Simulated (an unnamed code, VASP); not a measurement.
# One calculation of Pt, two programs

Contents of INCAR:

```
SYSTEM = Pt
ALGO     = Normal         ! electronic algorithm
DIPOL    = 0.5 0.5 0.500
EDIFF    = 1E-6           ! SCF threshold, eV
ENCUT    = 520            ! plane-wave cutoff, eV
GGA      = PE             ! functional
IDIPOL   = 3            
ISIF     = 2              ! what is computed and relaxed
ISMEAR   = -1             ! smearing method
LASPH    = .True.         ! aspherical terms in the spheres
LCHARG   = .True.         ! write CHGCAR
LDIPOL   = .True.       
LELF     = .True.         ! ELF
LREAL    = .False.        ! projectors in reciprocal space
LVACPOTAV= .True.       
LVHAR    = .True.       
LWAVE    = .False.        ! write WAVECAR
NBANDS   = 39             ! bands
NELM     = 80             ! most SCF steps
PREC     = Accurate       ! precision mode
SIGMA    = 0.08           ! smearing width, eV
```

The input KPOINTS:

```
k-points
0
Gamma
  12 12 1
  0 0 0
```

Contents of POSCAR:

```
Pt
1.0
    2.8080030017      0.0000000000      0.0000000000
    0.0000000000      2.8080030017      0.0000000000
    0.0000000000      0.0000000000     22.8143000000
Pt
6
Direct
    0.2500000000      0.2500000000      0.2849089941
    0.7500000000      0.7500000000      0.3698160281
    0.2500000000      0.2500000000      0.4564641993
    0.7500000000      0.7500000000      0.5435358005
    0.2500000000      0.2500000000      0.6301839717
    0.7500000000      0.7500000000      0.7150910059
```

Input for the unnamed code:

```yaml
crystal:
  lattice:
    - [2.8080030017, 0.0, 0.0]
    - [0.0, 2.8080030017, 0.0]
    - [0.0, 0.0, 22.8143]
  atoms:
    - { symbol: Pt, position: [0.25, 0.25, 0.2849089941] }
    - { symbol: Pt, position: [0.75, 0.75, 0.3698160281] }
    - { symbol: Pt, position: [0.25, 0.25, 0.4564641993] }
    - { symbol: Pt, position: [0.75, 0.75, 0.5435358005] }
    - { symbol: Pt, position: [0.25, 0.25, 0.6301839717] }
    - { symbol: Pt, position: [0.75, 0.75, 0.7150910059] }
kpoints:
  mp_grid: { grid: [12, 12, 1] }
scf:
  occupations: { method: fermi_dirac, width: 0.08 }
hamiltonian:
  xc: pbe
  pseudopotentials: { kind: paw }
output:
  forces: true
  stress: true
  eigenvalues: true
efield:
  axis: 3
  amplitude: 0
  dipole_correction: true
```

Alike in both runs: task single point; functional PBE; k mesh 12 × 12 × 1; occupations fermi-dirac, width 0.08 eV; no spin polarisation.

|  | VASP | unnamed code |
| --- | --- | --- |
| version | VASP 6.6.1 | unnamed code |
| potentials or method | VASP PAW PBE potentials, release 64 (Pt) | PAW with the unnamed code's default frozen-core files, scalar-relativistic |
| plane-wave cutoff (eV) | 520 | 420 |
| valence electrons in the cell | 60 | 108 |

VASP gave:

```
rms of the force components (eV/Å) : 0.006
```

Problem. Estimate the unnamed code's values.

Solution. rms of the force components (eV/Å): 0.001.

Atom by atom the forces differ by 0.006 eV/Å (rms over components). VASP's potentials hold 60 valence electrons a cell and the unnamed code's 108, so a difference there can come from the potentials and not from the codes. The unnamed code's warnings: vacuum density over bound.

Neither program's run includes spin-orbit coupling.

Time and hardware:

|  | unnamed code | VASP |
| --- | --- | --- |
| wall time | 14 s | not given |
| run on | 2 threads | 1 core |
| processor | Intel Xeon Platinum 8375C (Ice Lake) | Intel Xeon 6975P-C (Granite Rapids) |
| launch command | `dft run input.yaml --threads 2 --pin off --max-ram 4096MiB --backend cpu --events-out ev --progress --plain --runs-dir out` | `mpirun -np 1 vasp_std > vasp.out` |

Each run was timed once on a shared host, so it is rough. A run may also have computed things that aren't shown. The unnamed code was a development build. These times show the scale of the cost.
